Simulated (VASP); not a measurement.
Set up this calculation in VASP 6.6.1, as the native input.

```yaml
Task: single point
Functional: PBE
Potentials_or_basis: VASP PAW PBE potentials, release 64 (Sn_d, O)
Cutoff: 520 eV
k_mesh: 14 × 14 × 14
Occupations: fermi-dirac, width 0.03 eV
Spin: no spin polarisation
Dipole_correction: no
Further_INCAR_settings: ALGO = Normal; EDIFF = 1e-06; NBANDS = 17
```

The structure of SnO (rocksalt type) lies in POSCAR:

```
SnO
1.0
    0.0000000000      2.5801318444      2.5801318444
    2.5801318444      0.0000000000      2.5801318444
    2.5801318444      2.5801318444      0.0000000000
Sn O
1 1
Direct
    0.0000000000      0.0000000000      0.0000000000
    0.5000000000      0.5000000000      0.5000000000
```

This cell differs from its parent crystal: volume scaled by 1.025.

These files were run (other wordings do the same):

INCAR

```
  ALGO = Normal
  EDIFF = 1E-6
  ENCUT = 520
  GGA = PE
  ISIF = 2
  ISMEAR = -1
  LASPH = True
  LCHARG = False
  LREAL = False
  LWAVE = False
  NBANDS = 17
  NELM = 60
  PREC = Accurate
  SIGMA = 0.03
```

KPOINTS

```
k-points
0
Gamma
  14 14 14
```

Potentials or basis: VASP PAW PBE potentials, release 64 (Sn_d, O).

Command:

```sh
$ cat potpaw_PBE.64/Sn_d/POTCAR potpaw_PBE.64/O/POTCAR > POTCAR
$ mpirun -np 1 vasp_std > vasp.out
```

Results of the run:

The pressure is -2.2 GPa and the band gap on the k mesh is 0.05 eV, direct.

Caveat: spin-orbit coupling is left out, which moves the levels of the heavy elements.

Wall time 35 s on 1 thread of Intel(R) Xeon(R) 6975P-C (Granite Rapids) (shared host), peak memory 0.19 GiB.
